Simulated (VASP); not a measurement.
# Co: single point with PBE+D3(BJ)

Co:

```
CELL_PARAMETERS angstrom
2.46888 0.00000 0.00000
-1.23444 2.13811 0.00000
0.00000 0.00000 3.99221
ATOMIC_POSITIONS crystal
Co 0.33333 0.66667 0.25000
Co 0.66667 0.33333 0.75000
```

- Program: VASP 6.6.1
- Task: single point
- Functional: PBE
- Dispersion: D3(BJ)
- Potentials or basis: VASP PAW PBE potentials, release 64 (Co_sv)
- Cutoff: 690 eV
- k mesh: 21 × 21 × 10
- Occupations: gaussian, width 0.1 eV
- Spin: collinear spin, ferromagnetic start
- Starting moments: [1.76, 1.76] μB

```
Pressure                                              : -1.7 GPa
Net moment                                            : 3.16 μB per cell
Site moments                                          : Co +1.65 μB
Valence electrons inside the program's atomic spheres : Co 15.08
Dispersion energy per atom                            : -0.430 eV
```

Levels at points of the mesh, in eV from the Fermi level:
Spin up:
```
           k point  band 16  band 17  band 18  band 19  band 20  band 21  band 22  band 23
(0.00, 0.00, 0.00)    -1.94    -1.94    -0.78    -0.78    -0.17     6.59    22.08    24.87
(0.00, 0.00, 0.50)    -2.70    -1.10    -1.10    -1.10    -1.10    15.27    15.27    22.82
```
Spin down:
```
           k point  band 12  band 13  band 14  band 15  band 16  band 17  band 18  band 19
(0.00, 0.00, 0.00)    -1.02    -1.02    -0.63    -0.63    -0.24    -0.18    -0.18     1.10
(0.00, 0.00, 0.50)    -1.62    -1.08    -1.08    -1.08    -1.08     0.74     0.74     0.74
```

Wall time 3.8 min on 1 thread of Intel(R) Xeon(R) Platinum 8488C (Sapphire Rapids), with other jobs on the host, peak memory 0.43 GiB.
